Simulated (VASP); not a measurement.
Input of a VASP 6.6.1 run:

INCAR

```
SYSTEM = ReB3
ALGO     = Normal         ! electronic algorithm
EDIFF    = 1E-6           ! SCF threshold, eV
ENCUT    = 600            ! plane-wave cutoff, eV
GGA      = PE             ! functional
GGA_COMPAT= .False.      
ISIF     = 2              ! what is computed and relaxed
ISMEAR   = 0              ! smearing method
LASPH    = .True.         ! aspherical terms in the spheres
LCHARG   = .False.        ! write CHGCAR
LREAL    = .False.        ! projectors in reciprocal space
LWAVE    = .False.        ! write WAVECAR
NBANDS   = 16             ! bands
NELM     = 120            ! most SCF steps
PREC     = Accurate       ! precision mode
SIGMA    = 0.1            ! smearing width, eV
```

KPOINTS

```
k-points
0
Gamma
  12 12 12
  0 0 0
```

Contents of POSCAR:

```
ReB3
1.0
    4.1149759997      0.0000000000      0.0000000000
    0.0000000000      4.1149759997      0.0000000000
    0.0000000000      0.0000000000      4.1149759997
Re B
1 3
Direct
    0.0000000000      0.0000000000      0.0000000000
    0.5000000000      0.0000000000      0.0000000000
    0.0000000000      0.5000000000      0.0000000000
    0.0000000000      0.0000000000      0.5000000000
```

Potentials or basis: VASP PAW PBE potentials, release 64 (Re, B).

Launch:

```bash
$ cat potpaw_PBE.64/Re/POTCAR potpaw_PBE.64/B/POTCAR > POTCAR
$ mpirun -np 1 vasp_std > vasp.out
```

**Question.** What does it give for the band gap on the k mesh?

**Answer.** Zero (bands 8 and 9 overlap by 3.88 eV).

**Question.** Estimate the pressure.

**Answer.** 0.8 GPa.

Caveat: spin-orbit coupling is left out, which moves the levels of the heavy elements.

The PBE single point behind this (4 atoms in its input) took 77 s (wall time) on one MPI rank of Intel Xeon 8481C. The host was shared, so the time is rough.
